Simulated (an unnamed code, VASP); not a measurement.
**CuO in VASP and in the unnamed code**

Contents of INCAR:

```
SYSTEM = CuO
PREC = Accurate ; ENCUT = 600
EDIFF = 1E-6 ; ISMEAR = 0
SIGMA = 0.05 ; LREAL = .False.
LASPH = .True. ; NELM = 200
ALGO = Normal ; ISIF = 2
LWAVE = .False. ; LCHARG = .False.
ISPIN = 2 ; MAGMOM = 1 1 0 0
LORBIT = 11 ; LMAXMIX = 4
LDAU = .True. ; LDAUTYPE = 2
LDAUL = 2 -1 ; LDAUU = 4 0
LDAUJ = 0 0 ; LDAUPRINT = 1
GGA = PE ; NBANDS = 29
GGA_COMPAT = .False.
```

KPOINTS

```
Automatic mesh
0
Gamma
  8 8 6
  0 0 0
```

POSCAR

```
CuO
1.0
    2.3418496228     -1.7112997243      0.0000000000
    2.3418496228      1.7112997243      0.0000000000
   -0.8500298631      0.0000000000      5.0578691854
Cu O
2 2
Direct
    0.0000000000      0.5000000000      0.0000000000
    0.5000000000      0.0000000000      0.5000000000
    0.5816000000      0.4184000000      0.2500000000
    0.4184000000      0.5816000000      0.7500000000
```

Input for the unnamed code:

```yaml
crystal:
  lattice:
    - [2.3418496228, -1.7112997243, 0.0]
    - [2.3418496228, 1.7112997243, 0.0]
    - [-0.8500298631, 0.0, 5.0578691854]
  atoms:
    - { symbol: Cu, position: [0.0, 0.5, 0.0], spin: 1.0 }
    - { symbol: Cu, position: [0.5, 0.0, 0.5], spin: 1.0 }
    - { symbol: O, position: [0.5816, 0.4184, 0.25] }
    - { symbol: O, position: [0.4184, 0.5816, 0.75] }
basis:
  ecutwfc: 420
  ecutrho_ratio: 4
kpoints:
  mp_grid: { grid: [8, 8, 6] }
hamiltonian:
  xc: pbe
  hubbard: { sites: [{ species: Cu, l: d, u_eff: 4.0 }] }
scf:
  occupations: { method: gaussian, width: 0.05 }
  lower_state_search: "off"
output:
  forces: true
  stress: true
  eigenvalues: true
  populations: true
  hubbard: { sites: [{ species: Cu, l: d }] }
magnetization:
  spin_polarized: true
checkpoint:
  read: start.run
  write: ck
  compress: false
  write_wavefunctions: false
  write_every: 100000
```

Alike in both runs: task single point; functional PBE; k mesh 8 × 8 × 6; occupations gaussian, width 0.05 eV; collinear spin; Hubbard terms Cu d U = 4.0 eV.

|  | VASP | unnamed code |
| --- | --- | --- |
| version | VASP 6.6.1 | unnamed code |
| potentials or method | VASP PAW PBE potentials, release 64 (Cu, O) | scalar-relativistic, plane waves, PAW |
| plane-wave cutoff (eV) | 600 | 420 |
| valence electrons in the cell | 34 | 50 |

```tsv
	VASP	unnamed code	unnamed code less VASP
gap on the k mesh at the Fermi level (eV)	none	none	-
pressure (GPa)	4.7	8.4	+3.74
traceless stress, the component that is largest in VASP (GPa)	-0.77	-0.81	-0.037
rms of the force components (eV/Å)	0.022	0.028	+0.0053
net moment per atom (μB)	0.50	0.48	-0.023
size of the moment on the site where the two differ most (μB)	0.66	0.60	-0.056
```

Site moments also hang on the region over which each program counts them. The programs project onto different local orbitals, so the same U acts differently, and such runs can settle in different states. Atom by atom the forces differ by 0.005 eV/Å (rms over components). A gap of «none» marks a metal or a gap that the smearing closes. VASP's potentials hold 34 valence electrons a cell and the unnamed code's 50, so a difference there can come from the potentials and not from the codes. The unnamed code's warnings: filled band counts differ across k points.

Time and hardware:

|  | VASP | unnamed code |
| --- | --- | --- |
| wall time | not given | 9.1 s |
| run on | 1 core | 4 threads |
| processor | virtual AMD Turin | Arm Neoverse N1 |
| launch command | `mpirun -np 1 vasp_std > vasp.out` | `dft run input.yaml --threads 4 --pin off --max-ram 8192MiB --backend cpu --events-out ev --progress --plain --runs-dir out` |

Each run was timed once on a shared host, so it is rough. A run may also have computed things that aren't shown. The unnamed code was a development build.
